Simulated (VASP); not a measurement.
Input of a VASP 6.6.1 run:

The input INCAR:

```
SYSTEM = Si
ALGO     = Normal         ! electronic algorithm
EDIFF    = 1E-7           ! SCF threshold, eV
EDIFFG   = -0.002         ! ionic threshold
ENCUT    = 500            ! plane-wave cutoff, eV
GGA      = PE             ! functional
GGA_COMPAT= .FALSE.      
IBRION   = 2              ! ionic algorithm
ISIF     = 3              ! what is computed and relaxed
ISMEAR   = 0              ! smearing method
IVDW     = 12             ! dispersion correction
LASPH    = .TRUE.         ! aspherical terms in the spheres
LCHARG   = .FALSE.        ! write CHGCAR
LREAL    = .FALSE.        ! projectors in reciprocal space
LWAVE    = .FALSE.        ! write WAVECAR
NELM     = 120            ! most SCF steps
NELMIN   = 4            
NSW      = 100            ! ionic steps
PREC     = Accurate       ! precision mode
SIGMA    = 0.02           ! smearing width, eV
```

File KPOINTS:

```
k-points
0
G
  12 12 12
  0 0 0
```

File POSCAR:

```
Si
1.0
    0.0000000000      2.7105460863      2.7105460863
    2.7105460863      0.0000000000      2.7105460863
    2.7105460863      2.7105460863      0.0000000000
Si
2
Direct
    0.0000000000      0.0000000000      0.0000000000
    0.2500000000      0.2500000000      0.2500000000
```

Potentials or basis: VASP PAW PBE potentials, release 64 (Si).

Run with:

```console
$ cat potpaw_PBE.64/Si/POTCAR > POTCAR
$ mpirun -np 1 vasp_std > vasp.out
```

What does it give for the dispersion energy per atom?

-0.316 eV.

Estimate the relaxed cell.

a = 3.832 Å, b = 3.832 Å, c = 3.832 Å, α = 60.00°, β = 60.00°, γ = 60.00°.

Final structure:
```cif
data_structure
_symmetry_space_group_name_H-M 'P 1'
_symmetry_Int_Tables_number 1
_cell_length_a 3.8323
_cell_length_b 3.8323
_cell_length_c 3.8323
_cell_angle_alpha 60.000
_cell_angle_beta 60.000
_cell_angle_gamma 60.000
_cell_volume 39.80
loop_
_atom_site_label
_atom_site_type_symbol
_atom_site_fract_x
_atom_site_fract_y
_atom_site_fract_z
_atom_site_occupancy
Si1 Si 0.00000 0.00000 0.00000 1
Si2 Si 0.25000 0.25000 0.25000 1
```

Cost: the PBE+D3(BJ) cell relaxation behind this (2 atoms in its input) took 21 s (wall time) on one MPI rank of Intel Xeon 8481C. The host was shared, so the time is rough.
